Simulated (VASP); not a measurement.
# GaSb (F-43m) in VASP: elastic constants with LDA

Aim: the elastic constants of GaSb with LDA.

Everything below comes from runs of VASP 6.6.1. Logs are shortened: lines on timing, memory, paths and dates and some standing lists are left out, and cuts for length are marked.

## (1) The cell of the first run

The structure is cubic, space group F-43m (No. 216). The conventional cell has a = 6.137 Å, b = 6.137 Å, c = 6.137 Å, α = 90.00°, β = 90.00°, γ = 90.00°. Within 3.5 Å of Ga (site symmetry -43m) lie 4 Sb at 2.66 Å. Within 3.5 Å of Sb (site symmetry -43m) lie 4 Ga at 2.66 Å.

## (2) Elastic constants, LDA

File INCAR:

```
SYSTEM = GaSb
ALGO = Normal ; EDIFF = 1E-8
ENCUT = 600 ; IBRION = 6
ISIF = 3 ; ISMEAR = -1
LASPH = .True. ; LCHARG = .False.
LREAL = .False. ; LWAVE = .False.
NELM = 100 ; NFREE = 2
NSW = 1 ; POTIM = 0.015
PREC = Accurate ; SIGMA = 0.15
```

File KPOINTS:

```
k-points
0
Gamma
  12 12 12
  0 0 0
```

File POSCAR:

```
GaSb
1.0
    0.0000000000      3.0686043200      3.0686043200
    3.0686043200      0.0000000000      3.0686043200
    3.0686043200      3.0686043200      0.0000000000
Ga Sb
1 1
Direct
    0.0000000000      0.0000000000      0.0000000000
    0.2500000000      0.2500000000      0.2500000000
```

Potentials or basis: VASP PAW LDA potentials, release 64 (Ga_d, Sb).

Command:

```sh
cat potpaw_LDA.64/Ga_d/POTCAR potpaw_LDA.64/Sb/POTCAR > POTCAR
mpirun -np 1 vasp_std > vasp.out
```

OUTCAR:

```text
SYSTEM = GaSb
   EDIFF = 1E-8
   ENCUT = 600
   IBRION = 6
   ISIF = 3
   ISMEAR = -1
   LASPH = .True.
   LREAL = .False.
   NELM = 100
   NFREE = 2
   NSW = 1
   POTIM = 0.015
   PREC = Accurate

 ion  position               nearest neighbor table
   1  0.000  0.000  0.000-   2 2.66   2 2.66   2 2.66   2 2.66
   2  0.250  0.250  0.250-   1 2.66   1 2.66   1 2.66   1 2.66

  LATTYP: Found a face centered cubic cell.
 ALAT       =     6.1372086400

  Lattice vectors:

 A1 = (   0.0000000000,   3.0686043200,   3.0686043200)
 A2 = (   3.0686043200,   0.0000000000,   3.0686043200)
 A3 = (   3.0686043200,   3.0686043200,   0.0000000000)

Analysis of symmetry for initial positions (statically):
=====================================================================
 Subroutine PRICEL returns:
 Original cell was already a primitive cell.

 Routine SETGRP: Setting up the symmetry group for a
 face centered cubic supercell.

 Subroutine GETGRP returns: Found 24 space group operations
 (whereof 24 operations were pure point group operations)
 out of a pool of 48 trial point group operations.

The static configuration has the point symmetry T_d .

Analysis of symmetry for dynamics (positions and initial velocities):
=====================================================================
 Subroutine PRICEL returns:
 Original cell was already a primitive cell.

 Routine SETGRP: Setting up the symmetry group for a
 face centered cubic supercell.

 Subroutine GETGRP returns: Found 24 space group operations
 (whereof 24 operations were pure point group operations)
 out of a pool of 48 trial point group operations.

The dynamic configuration has the point symmetry T_d .

 Subroutine INISYM returns: Found 24 space group operations
 (whereof 24 operations are pure point group operations),
 and found     1 'primitive' translations

----------------------------------------------------------------------------------------
[... 720 lines left out ...]
  ext. energy  EPLUGINS =         0.00000000
  ---------------------------------------------------
  free energy    TOTEN  =        -8.66083826 eV

  energy without entropy =       -8.65324008  energy(sigma->0) =       -8.65703917

 E-fermi :   4.7455     XC(G=0):  -9.3583

 val. band max:        4.6232251753   @ k =   0.0000   0.0000   0.0000
 cond. band min:       4.8389763144   @ k =   0.0000   0.5000   0.0000
 fundamental gap:      0.2157511390
 Fermi energy:         4.7454518510

 k-point     1 :       0.0000    0.0000    0.0000
  band No.  band energies     occupation
      1     -10.5444      2.00000
      2     -10.5432      2.00000
      3     -10.5419      2.00000
      4     -10.4952      2.00000
      5     -10.4951      2.00000
      6      -6.8732      2.00000
      7       4.3883      1.83071
      8       4.5338      1.60782
      9       4.5794      1.50310
     10       4.6232      1.38628
     11       7.2992      0.00000
     12       7.3323      0.00000
     13       7.3671      0.00000
[... 397 lines left out ...]
  FREE ENERGIE OF THE ION-ELECTRON SYSTEM (eV)
  ---------------------------------------------------
  free  energy   TOTEN  =        -8.6608382600 eV

  energy  without entropy=       -8.6532400753  energy(sigma->0) =       -8.65703917

 INTERNAL STRAIN TENSORS FROM STRAINED CELLS
 ============================================

 INTERNAL STRAIN TENSOR FOR ION    1 for displacements in x,y,z  (eV/Angst):
          X           Y           Z          XY          YZ          ZX
  --------------------------------------------------------------------------------
  x     0.00000    -0.00000     0.00000    -0.00000     6.37831     0.00000
  y    -0.00000    -0.00000     0.00000     0.00000     0.00000     6.37810
  z     0.00000    -0.00000     0.00000     6.37723     0.00000     0.00000

 INTERNAL STRAIN TENSORS FROM DISPLACED ATOMS
 ============================================

 INTERNAL STRAIN TENSOR FOR ION    1 for displacements in x,y,z  (eV/Angst):
          X           Y           Z          XY          YZ          ZX
  --------------------------------------------------------------------------------
  x     0.00000     0.00000     0.00000     0.00000     6.36478     0.00000
  y    -0.00000    -0.00000    -0.00000     0.00000     0.00000     6.36478
  z     0.00000     0.00000     0.00000     6.36478     0.00000     0.00000

 INTERNAL STRAIN TENSOR FOR ION    2 for displacements in x,y,z  (eV/Angst):
          X           Y           Z          XY          YZ          ZX
  --------------------------------------------------------------------------------
  x    -0.00000    -0.00000    -0.00000     0.00000    -6.36797     0.00000
  y     0.00000    -0.00000     0.00000     0.00000     0.00000    -6.36797
  z     0.00000     0.00000    -0.00000    -6.36797     0.00000     0.00000

 Eigenvectors and eigenvalues of the dynamical matrix
 ----------------------------------------------------

   1 f  =    6.372066 THz    40.036870 2PiTHz  212.549235 cm-1    26.352735 meV
             X         Y         Z           dx          dy          dz
      0.000000  0.000000  0.000000    -0.797391    0.000000    0.000000
      1.534302  1.534302  1.534302     0.603463    0.000000    0.000000
[... 21 lines left out ...]
   6 f/i=    0.000180 THz     0.001133 2PiTHz    0.006016 cm-1     0.000746 meV
             X         Y         Z           dx          dy          dz
      0.000000  0.000000  0.000000     0.000000    0.426713    0.426713
      1.534302  1.534302  1.534302     0.000000    0.563841    0.563841

--------------------------------------------------------------------------------------------------------

 ELASTIC MODULI CONTR FROM IONIC RELAXATION (kBar)
 Direction    XX          YY          ZZ          XY          YZ          ZX
 --------------------------------------------------------------------------------
 XX          -0.0000     -0.0000     -0.0000     -0.0000     -0.0000      0.0000
 YY          -0.0000     -0.0000     -0.0000     -0.0000     -0.0000     -0.0000
 ZZ          -0.0000     -0.0000     -0.0000     -0.0000     -0.0000      0.0000
 XY          -0.0000     -0.0000     -0.0000   -152.5595     -0.0000      0.0000
 YZ          -0.0000     -0.0000     -0.0000     -0.0000   -152.5595      0.0000
 ZX           0.0000     -0.0000      0.0000      0.0000      0.0000   -152.5595
 --------------------------------------------------------------------------------

 TOTAL ELASTIC MODULI (kBar)
 Direction    XX          YY          ZZ          XY          YZ          ZX
 --------------------------------------------------------------------------------
 XX         768.0680    325.3144    325.3144     -0.0000      0.0000      0.0000
 YY         325.3144    768.0680    325.3144     -0.0000     -0.0000     -0.0000
 ZZ         325.3144    325.3144    768.0680      0.0000     -0.0000      0.0000
 XY          -0.0000     -0.0000      0.0000    374.7286     -0.0000      0.0000
 YZ           0.0000     -0.0000     -0.0000     -0.0000    374.7286      0.0000
 ZX           0.0000     -0.0000      0.0000      0.0000      0.0000    374.7286
 --------------------------------------------------------------------------------
```

stdout:

```text
POSCAR found type information on POSCAR GaSb
 POSCAR found :  2 types and       2 ions
 scaLAPACK will be used
 LDA part: xc-table for (Slater(with rela. corr.)+CA(PZ))
 , standard interpolation
 POSCAR, INCAR and KPOINTS ok, starting setup
 FFT: planning ... GRIDC
 FFT: planning ... GRID_SOFT
 FFT: planning ... GRID
 WAVECAR not read
 entering main loop
 Found     2 degrees of freedom:
 Adding 6 more for cell shape distortion
 Finite differences POTIM= 0.01500 DOF=   8
 bond charge predicted
 Finite differences progress:
 bond charge predicted
 Finite differences progress:
 bond charge predicted
 Finite differences progress:
 bond charge predicted
 Finite differences progress:
 bond charge predicted
 Finite differences progress:
 bond charge predicted
 Finite differences progress:
 bond charge predicted
 Finite differences progress:
 bond charge predicted
 Finite differences progress:
 bond charge predicted
 Finite differences progress:
 bond charge predicted
 Finite differences progress:
 bond charge predicted
 Finite differences progress:
 bond charge predicted
 Finite differences progress:
 bond charge predicted
 Finite differences progress:
 bond charge predicted
 Finite differences progress:
 bond charge predicted
 Finite differences progress:
 bond charge predicted
 Finite differences progress:
```

Run time: 44 min. Hardware: 1 thread of Intel Xeon Platinum 8259CL at 2.50GHz (Skylake/Cascade Lake), shared host; peak memory 0.8 GiB.

What came out:

```yaml
Elastic_constants_C11_C12_C44: 75, 31, 37 GPa
Voigt_bulk_modulus: 45 GPa
Highest_phonon_frequency_at_Γ_LO-TO_splitting_left_out: 213 cm⁻¹
```

Phonon frequencies in cm⁻¹ (negative: imaginary):
| q point | frequencies |
| --- | --- |
| (0.000, 0.000, 0.000) | 0 0 0 213 213 213 |

Elastic tensor in Voigt notation (GPa, in the Cartesian axes of the cell as first typed):
```
75 31 31  0  0  0
31 75 31  0  0  0
31 31 75  0  0  0
 0  0  0 37  0  0
 0  0  0  0 37  0
 0  0  0  0  0 37
```

Clamped-ion elastic tensor (GPa):
```
75 31 31  0  0  0
31 75 31  0  0  0
31 31 75  0  0  0
 0  0  0 53  0  0
 0  0  0  0 53  0
 0  0  0  0  0 53
```

Pressure term: the cell is under a tension of 2.0 GPa (a pressure of −2.0 GPa), the mean of the first three numbers on the first "in kB" line of OUTCAR. With IBRION = 6, VASP's tables follow a convention in which the nine constants of the upper-left block (C11, C12, …, C33) lack the cell's pressure, while stability, moduli and sound speeds follow from the slopes of stress against strain, which include it. So 2.0 GPa was taken from those nine, and the others, such as C44, are unchanged. That makes C11 75 GPa in place of 77, and the Voigt bulk modulus 45 GPa in place of 47. The table in the OUTCAR excerpt is as VASP printed it.

Caveat: the cell is under stress, which shifts elastic constants; spin-orbit coupling is left out, which moves the levels of the heavy elements.
